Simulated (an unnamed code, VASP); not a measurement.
**One calculation of Hf2Pb, two programs**

File INCAR:

```
PREC = Accurate ; ENCUT = 600
EDIFF = 1E-6 ; ISMEAR = 0
SIGMA = 0.1 ; LREAL = False
LASPH = True ; NELM = 60
ALGO = Fast ; ISIF = 3
LWAVE = False ; LCHARG = False
GGA = PE ; IBRION = 2
NSW = 90 ; EDIFFG = -0.04
```

The input KPOINTS:

```
Automatic mesh
0
Gamma
  4 4 4
```

Contents of POSCAR:

```
Hf2Pb
1.0
    4.1612801200      0.0000000000      0.0000000000
    0.0000000000      4.1612801200      0.0000000000
    0.0000000000      0.0000000000      6.8528606900
Hf Pb
4 2
Direct
    0.0000000000      0.0000000000      0.0000000000
    0.5000000000      0.5000000000      0.0000000000
    0.0000000000      0.5000000000      0.3300000100
    0.5000000000      0.0000000000      0.6699999900
    0.0000000000      0.5000000000      0.7350000100
    0.5000000000      0.0000000000      0.2649999900
```

Input for the unnamed code:

```yaml
crystal:
  lattice:
    - [4.16128012, 0.0, 0.0]
    - [0.0, 4.16128012, 0.0]
    - [0.0, 0.0, 6.85286069]
  atoms:
    - { symbol: Hf, position: [0.0, 0.0, 0.0] }
    - { symbol: Hf, position: [0.5, 0.5, 0.0] }
    - { symbol: Hf, position: [0.0, 0.5, 0.33000001] }
    - { symbol: Hf, position: [0.5, 0.0, 0.66999999] }
    - { symbol: Pb, position: [0.0, 0.5, 0.73500001] }
    - { symbol: Pb, position: [0.5, 0.0, 0.26499999] }
basis:
  ecutwfc: 420
kpoints:
  mp_grid: { grid: [4, 4, 4] }
hamiltonian:
  xc: pbe
scf:
  occupations: { method: gaussian, width: 0.1 }
  lower_state_search: "off"
output:
  forces: true
  stress: true
  eigenvalues: true
relax:
  adjacent_minimum: "off"
  f_tol: 0.04
  max_steps: 70
  cell: { stress_tol: 0.4 }
```

Change from the starting cell: species swapped into the Fe2As type (P4/nmm, No. 129).

Alike in both runs: task relaxation of cell and atoms; functional PBE; k mesh 4 × 4 × 4; occupations gaussian, width 0.1 eV; no spin polarisation.

|  | VASP | unnamed code |
| --- | --- | --- |
| version | VASP 6.6.1 | unnamed code |
| potentials or method | VASP PAW PBE potentials, release 64 (Hf_pv, Pb_d), cutoff 600 eV | scalar-relativistic, plane waves, PAW |
| valence electrons in the cell | 68 | 132 |

The unnamed code gave:

* gap on the k mesh at the Fermi level, each at its own relaxed structure (eV): none
* relaxed volume (Å³/atom): 24.05
* relaxed length of the cell vector where the two differ most in proportion (Å): 4.326

Q: Which values does VASP return?

A: gap on the k mesh at the Fermi level, each at its own relaxed structure (eV): none; relaxed volume (Å³/atom): 23.97; relaxed length of the cell vector where the two differ most in proportion (Å): 4.318.

A gap of «none» marks a metal or a gap that the smearing closes. VASP's potentials hold 68 valence electrons a cell and the unnamed code's 132, so a difference there can come from the potentials and not from the codes.

The k mesh is coarse, so the values compare programs but aren't converged. Neither program's run includes spin-orbit coupling. Noted on VASP's run: the volume moved by over 15 %.

Run times:

|  | unnamed code | VASP |
| --- | --- | --- |
| wall time | 184 s | not given |
| run on | 1 thread | 1 core |
| processor | Intel Xeon at 2.5 GHz (Skylake/Cascade Lake) | Intel Xeon 6975P-C (Granite Rapids) |
| launch command | `dft run input.yaml --threads 1 --pin off --max-ram 2560MiB --backend cpu --events-out ev --progress --plain --runs-dir out` | `mpirun -np 1 vasp_std > vasp.out` |

Each time is that of a single run on a shared host, so it is rough. The unnamed code's time covers its whole relaxation, of 7 steps. The unnamed code was a development build.
